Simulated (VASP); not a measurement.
Input of a VASP 6.6.1 run:

File POSCAR:

```
Ni
1.0
    0.0000000000      1.7592379080      1.7592379080
    1.7592379080      0.0000000000      1.7592379080
    1.7592379080      1.7592379080      0.0000000000
Ni
1
Direct
    0.0000000000      0.0000000000      0.0000000000
```

File INCAR.step1:

```
ALGO     = Normal         # electronic algorithm
EDIFF    = 1E-6           # SCF threshold, eV
ENCUT    = 520            # plane-wave cutoff, eV
GGA      = PE             # functional
ISIF     = 2              # what is computed and relaxed
ISMEAR   = 0              # smearing method
ISPIN    = 2              # spin polarisation
LASPH    = True           # aspherical terms in the spheres
LCHARG   = True           # write CHGCAR
LMAXMIX  = 4              # l up to which the mixer works
LREAL    = False          # projectors in reciprocal space
LWAVE    = False          # write WAVECAR
MAGMOM   = 0.75           # initial moments
NBANDS   = 15             # bands
NELM     = 150            # most SCF steps
PREC     = Accurate       # precision mode
SIGMA    = 0.1            # smearing width, eV
```

File KPOINTS.step1:

```
k-points
0
Gamma
  20 20 20
```

The input INCAR.step2:

```
ALGO     = Normal         # electronic algorithm
EDIFF    = 1E-6           # SCF threshold, eV
ENCUT    = 520            # plane-wave cutoff, eV
GGA      = PE             # functional
ICHARG   = 11             # starting density
ISIF     = 2              # what is computed and relaxed
ISMEAR   = -5             # smearing method
ISPIN    = 2              # spin polarisation
LASPH    = True           # aspherical terms in the spheres
LCHARG   = False          # write CHGCAR
LMAXMIX  = 4              # l up to which the mixer works
LORBIT   = 11             # projections on sites
LREAL    = False          # projectors in reciprocal space
LWAVE    = False          # write WAVECAR
MAGMOM   = 0.75           # initial moments
NEDOS    = 2001           # points of the DOS
NELM     = 150            # most SCF steps
PREC     = Accurate       # precision mode
SIGMA    = 0.1            # smearing width, eV
```

File KPOINTS.step2:

```
k-points
0
Gamma
  30 30 30
```

Potentials or basis: VASP PAW PBE potentials, release 64 (Ni).

Run with:

```bash
$ cat potpaw_PBE.64/Ni/POTCAR > POTCAR
$ cp INCAR.step1 INCAR
$ cp KPOINTS.step1 KPOINTS
$ mpirun -np 1 vasp_std > vasp.out
$ cp INCAR.step2 INCAR
$ cp KPOINTS.step2 KPOINTS
$ mpirun -np 1 vasp_std > vasp.out
```

Task: Estimate the net moment.

Result: 0.63 μB per cell.

Task: Estimate the site moments.

Result: Ni +0.64 μB.

Timing: the VASP run behind this took 2.6 min (wall time) on one MPI rank of AMD EPYC 7R13 (Zen 3). The host was shared with other jobs, which can slow a run.
